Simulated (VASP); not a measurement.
## CuH3: single point with PBE

The system is CuH3.

```
Cu H
1.0
     3.10487    0.00000    0.00000
     0.00000    3.10487    0.00000
     0.00000    0.00000    3.07296
Cu H
1 3
Cartesian
  0.0000 0.0000 0.0000
  0.0000 1.5524 1.5365
  1.5524 0.0000 1.5365
  1.5524 1.5524 0.0000
```

```yaml
Program: VASP 6.6.1
Task: single point
Functional: PBE
Potentials_or_basis: VASP PAW PBE potentials, release 64 (Cu, H)
Cutoff: 520 eV
k_mesh: 6 × 6 × 6
Occupations: gaussian, width 0.1 eV
Spin: no spin polarisation
Dipole_correction: no
Further_INCAR_settings: ALGO = Normal; EDIFF = 1e-07; NBANDS = 15
```

```
Pressure               : -21.9 GPa
Band gap on the k mesh : zero (bands 7 and 8 overlap by 2.49 eV)
```

Stress tensor (GPa, compression positive):
```
-21.96   0.00   0.00
  0.00 -21.96   0.00
  0.00   0.00 -21.88
```

Levels at points of the mesh, in eV from the Fermi level:
```tsv
k point	band 3	band 4	band 5	band 6	band 7	band 8	band 9	band 10	band 11	band 12
(0.00, 0.00, 0.00)	-4.16	-2.99	-2.99	-2.99	2.04	2.15	7.08	7.08	7.38	8.49
(0.50, 0.00, 0.00)	-3.68	-3.26	-3.26	-2.96	-2.44	1.81	7.37	10.53	10.85	12.59
(0.50, 0.50, 0.00)	-4.00	-3.76	-3.20	-3.20	-2.79	-0.45	0.64	10.37	10.37	12.48
(0.00, 0.00, 0.50)	-3.66	-3.28	-3.28	-2.96	-2.41	1.71	7.32	10.64	10.64	12.44
(0.50, 0.00, 0.50)	-3.88	-3.72	-3.23	-3.20	-2.78	-0.40	0.75	10.12	10.18	12.30
(0.50, 0.50, 0.50)	-4.82	-2.77	-2.76	0.28	0.29	0.29	2.96	3.03	3.03	5.22
```

Wall time 30 s on 1 thread of Oxide Virtual Turin-like Processor, on a shared host, peak memory 0.11 GiB.

Caveat: the cell stands under tension.
